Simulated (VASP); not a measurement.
# Cr (P6_3/mmc) in VASP: notebook

Runs on Cr. Level: PBE. Tasks: single point.

Program: VASP 6.6.1. These are calculated values, not measurements. Logs are shortened: lines on timing, memory, paths and dates and some standing lists are left out, and cuts for length are marked.

**1. The cell of the first run**

The structure is hexagonal, space group P6_3/mmc (No. 194). The conventional cell has a = 2.554 Å, b = 2.554 Å, c = 4.561 Å, α = 90.00°, β = 90.00°, γ = 120.00°. Within 3.4 Å of Cr (site symmetry -6m2) lie 12 Cr at 2.55 to 2.72 Å.

**2. Single point, PBE (volume scaled by 1.08)**

The input, INCAR:

```
SYSTEM = Cr
ALGO = Normal
EDIFF = 1E-6
ENCUT = 520
GGA = PE
ISIF = 2
ISMEAR = -1
LASPH = .True.
LCHARG = .False.
LREAL = .False.
LWAVE = .False.
NBANDS = 19
NELM = 60
PREC = Accurate
SIGMA = 0.1
```

The input, KPOINTS:

```
k-points
0
Gamma
  24 24 12
  0 0 0
```

The input, POSCAR:

```
Cr
1.0
    2.5542249309      0.0000000000      0.0000000000
   -1.2771124655      2.2120236772      0.0000000000
    0.0000000000      0.0000000000      4.5605432012
Cr
2
Direct
    0.3333333333      0.6666666667      0.2500000000
    0.6666666667      0.3333333333      0.7500000000
```

Potentials or basis: VASP PAW PBE potentials, release 64 (Cr_pv).

Run with:

```
> cat potpaw_PBE.64/Cr_pv/POTCAR > POTCAR
> mpirun -np 1 vasp_std > vasp.out
```

OUTCAR:

```text
SYSTEM = Cr
   EDIFF = 1E-6
   ENCUT = 520
   GGA = PE
   ISIF = 2
   ISMEAR = -1
   LASPH = .True.
   LREAL = .False.
   NELM = 60
   PREC = Accurate

 ion  position               nearest neighbor table
   1  0.333  0.667  0.250-   2 2.72   2 2.72   2 2.72   2 2.72   2 2.72   2 2.72
   2  0.667  0.333  0.750-   1 2.72   1 2.72   1 2.72   1 2.72   1 2.72   1 2.72

  LATTYP: Found a hexagonal cell.
 ALAT       =     2.5542249309
 C/A-ratio  =     1.7854900506

  Lattice vectors:

 A1 = (   2.5542249309,   0.0000000000,   0.0000000000)
 A2 = (  -1.2771124655,   2.2120236772,   0.0000000000)
 A3 = (   0.0000000000,   0.0000000000,   4.5605432012)

Analysis of symmetry for initial positions (statically):
=====================================================================
 Subroutine PRICEL returns:
 Original cell was already a primitive cell.

 Routine SETGRP: Setting up the symmetry group for a
 hexagonal supercell.

 Subroutine GETGRP returns: Found 24 space group operations
 (whereof 12 operations were pure point group operations)
 out of a pool of 24 trial point group operations.

The static configuration has the point symmetry D_3d.
 The point group associated with its full space group is D_6h.

Analysis of symmetry for dynamics (positions and initial velocities):
=====================================================================
 Subroutine PRICEL returns:
 Original cell was already a primitive cell.

 Routine SETGRP: Setting up the symmetry group for a
 hexagonal supercell.

 Subroutine GETGRP returns: Found 24 space group operations
 (whereof 12 operations were pure point group operations)
 out of a pool of 24 trial point group operations.

The dynamic configuration has the point symmetry D_3d.
 The point group associated with its full space group is D_6h.

 Subroutine INISYM returns: Found 24 space group operations
 (whereof 12 operations are pure point group operations),
 and found     1 'primitive' translations

----------------------------------------------------------------------------------------

                                     Primitive cell

  volume of cell :      25.7671

  direct lattice vectors                    reciprocal lattice vectors
     2.554224931  0.000000000  0.000000000     0.391508198  0.226037364  0.000000000
    -1.277112465  2.212023677  0.000000000     0.000000000  0.452074727  0.000000000
     0.000000000  0.000000000  4.560543201     0.000000000  0.000000000  0.219272125

  length of vectors
     2.554224931  2.554224931  4.560543201     0.452074727  0.452074727  0.219272125

  position of ions in fractional coordinates (direct lattice)
     0.333333333  0.666666667  0.250000000
     0.666666667  0.333333333  0.750000000

  ion indices of the primitive-cell ions
   primitive index   ion index
                 1           1
                 2           2

----------------------------------------------------------------------------------------

 KPOINTS: k-points

Automatic generation of k-mesh.
 Grid dimensions read from file:
 generate k-points for:   24   24   12

 Generating k-lattice:

  Cartesian coordinates                     Fractional coordinates (reciprocal lattice)
     0.016312842  0.009418223  0.000000000     0.041666667  0.000000000  0.000000000
     0.000000000  0.018836447  0.000000000     0.000000000  0.041666667  0.000000000
     0.000000000  0.000000000  0.018272677     0.000000000  0.000000000  0.083333333

  Length of vectors
     0.018836447  0.018836447  0.018272677

  Shift w.r.t. Gamma in fractional coordinates (k-lattice)
     0.000000000  0.000000000  0.000000000

 Subroutine IBZKPT returns following result:
 ===========================================

 Found    427 irreducible k-points:

 Following reciprocal coordinates:
            Coordinates               Weight
  0.000000  0.000000  0.000000      1.000000
  0.041667  0.000000  0.000000      6.000000
  0.083333  0.000000  0.000000      6.000000
  0.125000  0.000000  0.000000      6.000000
  0.166667  0.000000  0.000000      6.000000
  0.208333  0.000000  0.000000      6.000000
[... 16 lines left out ...]
  0.416667  0.041667  0.000000     12.000000
  0.458333  0.041667  0.000000     12.000000
 [... further k-points ...]
   k-points           NKPTS =    427   k-points in BZ     NKDIM =    427   number of bands    NBANDS=     19
   number of dos      NEDOS =    301   number of ions     NIONS =      2
   total plane-waves  NPLWV =  14400
   dimension x,y,z NGX =    20 NGY =   20 NGZ =   36
   dimension x,y,z NGXF=    40 NGYF=   40 NGZF=   72
   ions per type =               2
   NGX,Y,Z   is equivalent  to a cutoff of  13.02, 13.02, 13.12 a.u.
   NGXF,Y,Z  is equivalent  to a cutoff of  26.03, 26.03, 26.25 a.u.
 SYSTEM =  Cr
   PREC   = accura    normal or accurate (medium, high low for compatibility)
   ISTART =      0    job   : 0-new  1-cont  2-samecut
   ICHARG =      2    charge: 1-file 2-atom 10-const
   ISPIN  =      1    spin polarized calculation?
   LNONCOLLINEAR =      F non collinear calculations
   LSORBIT =      F    spin-orbit coupling
   LASPH  =      T    aspherical Exc in radial PAW
   ENCUT  =  520.0 eV  38.22 Ry    6.18 a.u.   4.75  4.75  8.48*2*pi/ulx,y,z
   NELM   =     60;   NELMIN=  2; NELMDL= -5     # of ELM steps
   EDIFF  = 0.1E-05   stopping-criterion for ELM
   LREAL  =      F    real-space projection
   EDIFFG = 0.1E-04   stopping-criterion for IOM
   NSW    =      0    number of steps for IOM
   IBRION =     -1    ionic relax: 0-MD 1-quasi-New 2-CG
   NFREE  =      0    steps in history (QN), initial steepest desc. (CG)
   ISIF   =      2    stress and relaxation
   ISYM   =      2    0-nonsym 1-usesym 2-fastsym
   POTIM  = 0.5000    time-step for ionic-motion
   TEBEG  =    0.0;   TEEND  =   0.0 temperature during run
   PSTRESS=    0.0 pullay stress
   NELECT =      24.0000    total number of electrons
   NUPDOWN=      -1.0000    fix difference up-down
   EMIN   =  10.00;   EMAX   =-10.00  energy-range for DOS
   EFERMI =   0.00;   METHOD = LEGACY
   ISMEAR =    -1;   SIGMA  =   0.10  broadening in eV -4-tet -1-fermi 0-gaus
   EFERMI_NEDOS =   21; number of points for ismear=-14 and -15
   IALGO  =     38    algorithm
   IMIX   =      4    mixing-type and parameters
     AMIX     =   0.40;   BMIX     =  1.00
     AMIX_MAG =   1.60;   BMIX_MAG =  1.00
  volume/ion in A,a.u.               =      12.88        86.94
  Fermi-wavevector in a.u.,A,eV,Ry     =   1.598785  3.021266 34.778038  2.556114
  Thomas-Fermi vector in A             =   2.696180
   LORBIT       =      0    0 simple, 1 ext, 2 COOP (PROOUT), +10 PAW based schemes
   GGA     = PE    functional components
   LHFCALC =     F    Hartree Fock is set to
   AEXX    =    0.0000 exact exchange contribution
   IVDW    =     0    specifies the selected vdW correction
   LEPSILON=     F    determine dielectric tensor
   LRPA    =     F    only Hartree local field effects (RPA)
 non-spin polarized calculation
  energy-cutoff  :      520.00
  volume of cell :       25.77
 maximum number of plane-waves:       708
 NGX is ok and might be reduce to    20
   NGX =  9   NGY =  9   NGZ = 17

 number of electron      23.9999985 magnetization

 Free energy of the ion-electron system (eV)
  ---------------------------------------------------
  ext. energy  EPLUGINS =         0.00000000
  ---------------------------------------------------
  free energy    TOTEN  =       -18.17469075 eV

  energy without entropy =      -18.05850290  energy(sigma->0) =      -18.11659683

 E-fermi :   9.3477     XC(G=0): -13.0299

 val. band max:        9.3466339347   @ k =   0.2917   0.2917   0.0000
 cond. band min:       9.3485202865   @ k =   0.0417   0.0417   0.2500
 fundamental gap:      0.0018863518
 Fermi energy:         9.3477233311

 k-point     1 :       0.0000    0.0000    0.0000
  band No.  band energies     occupation
      1     -33.8501      2.00000
      2     -33.3388      2.00000
      3     -33.1978      2.00000
      4     -33.1978      2.00000
      5     -33.1475      2.00000
      6     -33.1475      2.00000
[... 11 lines left out ...]
     18      11.3050      0.00000
     19      16.5693      0.00000

 k-point     2 :       0.0417    0.0000    0.0000
  band No.  band energies     occupation
      1     -33.8465      2.00000
      2     -33.3391      2.00000
      3     -33.2090      2.00000
      4     -33.2009      2.00000
      5     -33.1590      2.00000
      6     -33.1497      2.00000
[... 11 lines left out ...]
     18      11.4953      0.00000
     19      16.5697      0.00000

 k-point     3 :       0.0833    0.0000    0.0000
  band No.  band energies     occupation
      1     -33.8357      2.00000
      2     -33.3402      2.00000
      3     -33.2419      2.00000
      4     -33.2098      2.00000
      5     -33.1924      2.00000
      6     -33.1558      2.00000
[... 11 lines left out ...]
     18      11.9602      0.00000
     19      16.5716      0.00000

 k-point     4 :       0.1250    0.0000    0.0000
  band No.  band energies     occupation
      1     -33.8183      2.00000
      2     -33.3423      2.00000
      3     -33.2942      2.00000
      4     -33.2451      2.00000
      5     -33.2239      2.00000
      6     -33.1657      2.00000
[... 11 lines left out ...]
     18      12.5690      0.00000
     19      16.5775      0.00000

 k-point     5 :       0.1667    0.0000    0.0000
  band No.  band energies     occupation
      1     -33.7951      2.00000
      2     -33.3623      2.00000
      3     -33.3456      2.00000
      4     -33.3129      2.00000
      5     -33.2420      2.00000
      6     -33.1789      2.00000
[... 11 lines left out ...]
     18      13.2599      0.00000
     19      16.5910      0.00000

 k-point     6 :       0.2083    0.0000    0.0000
  band No.  band energies     occupation
      1     -33.7670      2.00000
      2     -33.4417      2.00000
      3     -33.3908      2.00000
      4     -33.3504      2.00000
      5     -33.2628      2.00000
      6     -33.1944      2.00000
[... 11 lines left out ...]
     18      14.0057      0.00000
     19      16.6155      0.00000

 k-point     7 :       0.2500    0.0000    0.0000
  band No.  band energies     occupation
      1     -33.7352      2.00000
      2     -33.5268      2.00000
      3     -33.4730      2.00000
      4     -33.3571      2.00000
      5     -33.2848      2.00000
      6     -33.2111      2.00000
[... 11 lines left out ...]
     18      14.7912      0.00000
     19      16.6499      0.00000

 k-point     8 :       0.2917    0.0000    0.0000
  band No.  band energies     occupation
      1     -33.7014      2.00000
      2     -33.6118      2.00000
      3     -33.5542      2.00000
      4     -33.3658      2.00000
      5     -33.3066      2.00000
      6     -33.2280      2.00000
[... 256 lines left out ...]
 k-point    20 :       0.2917    0.0417    0.0000
  band No.  band energies     occupation
      1     -33.6822      2.00000
      2     -33.6517      2.00000
      3     -33.5940      2.00000
      4     -33.3716      2.00000
      5     -33.3216      2.00000
      6     -33.2422      2.00000
[... 11 lines left out ...]
     18      16.0775      0.00000
     19      16.8083      0.00000

 k-point    21 :       0.3333    0.0417    0.0000
  band No.  band energies     occupation
      1     -33.7245      2.00000
      2     -33.6619      2.00000
      3     -33.6486      2.00000
      4     -33.3834      2.00000
      5     -33.3412      2.00000
      6     -33.2575      2.00000
[... 11 lines left out ...]
     18      16.7149      0.00000
     19      16.7402      0.00000

 k-point    22 :       0.3750    0.0417    0.0000
  band No.  band energies     occupation
      1     -33.7837      2.00000
      2     -33.7169      2.00000
      3     -33.6178      2.00000
      4     -33.3964      2.00000
      5     -33.3572      2.00000
      6     -33.2701      2.00000
[... 11 lines left out ...]
     18      16.4633      0.00000
     19      16.7427      0.00000

 k-point    23 :       0.4167    0.0417    0.0000
  band No.  band energies     occupation
      1     -33.8255      2.00000
      2     -33.7556      2.00000
      3     -33.5929      2.00000
      4     -33.4086      2.00000
      5     -33.3684      2.00000
      6     -33.2790      2.00000
[... 11 lines left out ...]
     18      15.7333      0.00000
     19      16.7402      0.00000

 k-point    24 :       0.4583    0.0417    0.0000
  band No.  band energies     occupation
      1     -33.8470      2.00000
      2     -33.7755      2.00000
      3     -33.5785      2.00000
      4     -33.4166      2.00000
      5     -33.3742      2.00000
      6     -33.2836      2.00000
[... 11 lines left out ...]
     18      15.0303      0.00000
     19      16.7374      0.00000

 [... further k-points ...]

------------------------ aborting loop because EDIFF is reached ----------------------------------------

  FORCE on cell =-STRESS in cart. coord.  units (eV):
  Direction    XX          YY          ZZ          XY          YZ          ZX
  --------------------------------------------------------------------------------------
  -------------------------------------------------------------------------------------
  Total       -2.6058237     -2.6058237     -2.3454295      0.0000000      0.0000000      0.0000000
  in kB     -162.0280179   -162.0280179   -145.8369183      0.0000000      0.0000000      0.0000000
  external PRESSURE =    -156.6309847 kB  Pullay stress =       0.0000000 kB

 VOLUME and BASIS-vectors are now :
 -----------------------------------------------------------------------------
  energy-cutoff  :      520.00
  volume of cell :       25.77
      direct lattice vectors                 reciprocal lattice vectors
     2.554224931  0.000000000  0.000000000     0.391508198  0.226037364  0.000000000
    -1.277112465  2.212023677  0.000000000     0.000000000  0.452074727  0.000000000
     0.000000000  0.000000000  4.560543201     0.000000000  0.000000000  0.219272125

 POSITION                                       TOTAL-FORCE (eV/Angst)
 -----------------------------------------------------------------------------------
     -0.00000      1.47468      1.14014        -0.000000      0.000000      0.000000
      1.27711      0.73734      3.42041         0.000000     -0.000000      0.000000
 -----------------------------------------------------------------------------------
    total drift:                               -0.000000      0.000000     -0.000000

  FREE ENERGIE OF THE ION-ELECTRON SYSTEM (eV)
  ---------------------------------------------------
  free  energy   TOTEN  =       -18.1746907541 eV

  energy  without entropy=      -18.0585029030  energy(sigma->0) =      -18.11659683
```

It took 2 min on 1 thread of Intel Xeon Platinum 8488C (Sapphire Rapids), shared host; peak memory 0.27 GiB.

Results:

* Free energy: -18.1747 eV
* Pressure: -15.7 GPa
* Band gap on the k mesh: zero (band 12 reaches 10.20 eV, above the bottom of band 13 at 9.07 eV)

Levels at points of the mesh, in eV from the Fermi level:
```tsv
k point	band 9	band 10	band 11	band 12	band 13	band 14	band 15	band 16
(0.00, 0.00, 0.00)	-1.06	-0.30	-0.30	-0.29	0.00	0.00	0.96	0.96
(0.50, 0.00, 0.00)	-3.02	-0.82	-0.62	-0.27	-0.12	2.05	2.52	2.63
(0.00, 0.00, 0.50)	-1.44	-1.44	-0.28	-0.28	-0.28	-0.28	1.60	1.60
(0.50, 0.00, 0.50)	-2.19	-2.19	0.85	0.85	1.13	1.13	2.58	2.58
```

Caveat: the run has no spin polarisation.

**3. Single point, PBE (volume scaled by 1.12)**

The input, INCAR:

```
SYSTEM = Cr
ALGO = Normal
EDIFF = 1E-6
ENCUT = 520
GGA = PE
ISIF = 2
ISMEAR = -1
LASPH = .TRUE.
LCHARG = .TRUE.
LELF = .TRUE.
LREAL = .FALSE.
LVHAR = .TRUE.
LWAVE = .FALSE.
NBANDS = 19
NELM = 100
PREC = Accurate
SIGMA = 0.1
```

The input, KPOINTS:

```
k-points
0
G
  24 24 12
  0 0 0
```

The input, POSCAR:

```
Cr
1.0
    2.5853770856      0.0000000000      0.0000000000
   -1.2926885428      2.2390022345      0.0000000000
    0.0000000000      0.0000000000      4.6161650635
Cr
2
Direct
    0.3333333333      0.6666666667      0.2500000000
    0.6666666667      0.3333333333      0.7500000000
```

Potentials or basis: VASP PAW PBE potentials, release 64 (Cr_pv).

Run with:

```
> cat potpaw_PBE.64/Cr_pv/POTCAR > POTCAR
> mpirun -np 1 vasp_std > vasp.out
```

Wall time 2.1 min (1 thread of Intel Xeon Platinum 8488C (Sapphire Rapids), shared host); peak memory 0.27 GiB.

The run converged. Its results:

```
Free energy            : -18.0647 eV
Pressure               : -21.2 GPa
Band gap on the k mesh : zero (band 12 reaches 9.71 eV, above the bottom of band 13 at 8.63 eV)
```

Stress tensor (GPa, compression positive):
```
-21.91   0.00   0.00
  0.00 -21.91   0.00
  0.00   0.00 -19.70
```

Levels at points of the mesh, in eV from the Fermi level:
```tsv
k point	band 10	band 11	band 12	band 13	band 14	band 15
(0.00, 0.00, 0.00)	-0.30	-0.28	-0.28	0.00	0.00	0.91
(0.50, 0.00, 0.00)	-0.78	-0.62	-0.26	-0.10	1.95	2.39
(0.00, 0.00, 0.50)	-1.37	-0.26	-0.26	-0.26	-0.26	1.52
(0.50, 0.00, 0.50)	-2.08	0.81	0.81	1.07	1.07	2.45
```

Caveat: the run has no spin polarisation. Spin polarisation is off, so any magnetic state and its effect on volume and gap are missing.

**4. Single point, PBE, collinear spin, antiferromagnetic start (volume scaled by 0.88)**

The input, INCAR:

```
SYSTEM = Cr
PREC     = Accurate       ! precision mode
ENCUT    = 520            ! plane-wave cutoff, eV
EDIFF    = 1E-7           ! SCF threshold, eV
ISMEAR   = -1             ! smearing method
SIGMA    = 0.05           ! smearing width, eV
LREAL    = .False.        ! projectors in reciprocal space
LASPH    = .True.         ! aspherical terms in the spheres
NELM     = 150            ! most SCF steps
ALGO     = Normal         ! electronic algorithm
ISIF     = 2              ! what is computed and relaxed
LWAVE    = .False.        ! write WAVECAR
LCHARG   = .True.         ! write CHGCAR
ISPIN    = 2              ! spin polarisation
MAGMOM   = 1.5 -1.5       ! initial moments
LORBIT   = 11             ! projections on sites
LMAXMIX  = 4              ! l up to which the mixer works
GGA      = PE             ! functional
LELF     = .True.         ! ELF
LVHAR    = .True.       
NBANDS   = 23             ! bands
```

The input, KPOINTS:

```
Automatic mesh
0
Gamma
  16 16 8
  0 0 0
```

The input, POSCAR:

```
Cr
1.0
    2.3820454710      0.0000000000      0.0000000000
   -1.1910227355      2.0629118909      0.0000000000
    0.0000000000      0.0000000000      4.2681774497
Cr
2
Direct
    0.3333333333      0.6666666667      0.2500000000
    0.6666666667      0.3333333333      0.7500000000
```

Run with:

```
> cat potpaw_PBE.64/Cr_pv/POTCAR > POTCAR
> mpirun -np 1 vasp_std > vasp.out
```

It took 86 s on 1 thread of AMD EPYC 7R13 (Zen 3), shared host; peak memory 0.18 GiB.

Results (log left out):

| Quantity | Value |
| --- | --- |
| Free energy | -17.9273 eV |
| Pressure | 38.8 GPa |
| Band gap on the k mesh | zero (filled and empty bands overlap) |
| Net moment | 0.00 μB per cell |
| Valence electrons inside the program's atomic spheres | Cr 11.32 |

Stress tensor (GPa, compression positive):
```
40.35  0.00  0.00
 0.00 40.35  0.00
 0.00  0.00 35.57
```

Levels at points of the mesh, in eV from the Fermi level:
Spin up:
| k point | band 8 | band 9 | band 10 | band 11 | band 12 | band 13 | band 14 | band 15 | band 16 | band 17 |
| --- | --- | --- | --- | --- | --- | --- | --- | --- | --- | --- |
| (0.00, 0.00, 0.00) | -4.53 | -1.48 | -0.47 | -0.47 | -0.08 | -0.07 | -0.07 | 1.25 | 1.25 | 2.58 |
| (0.50, 0.00, 0.00) | -4.06 | -3.92 | -1.13 | -0.51 | -0.32 | -0.22 | 2.72 | 3.34 | 3.49 | 4.86 |
| (0.00, 0.00, 0.50) | -5.86 | -1.90 | -1.90 | -0.43 | -0.43 | -0.43 | -0.43 | 2.12 | 2.12 | 2.12 |
| (0.50, 0.00, 0.50) | -4.56 | -2.96 | -2.96 | 1.08 | 1.08 | 1.57 | 1.57 | 3.42 | 3.42 | 4.11 |
Spin down:
```tsv
k point	band 10	band 11	band 12	band 13	band 14	band 15
(0.00, 0.00, 0.00)	-0.47	-0.47	-0.08	-0.07	-0.07	1.25
(0.50, 0.00, 0.00)	-1.13	-0.51	-0.32	-0.22	2.72	3.34
(0.00, 0.00, 0.50)	-1.90	-0.43	-0.43	-0.43	-0.43	2.12
(0.50, 0.00, 0.50)	-2.96	1.08	1.08	1.57	1.57	3.42
```

Caveat: the starting moments collapsed, and a magnetic state may lie lower.
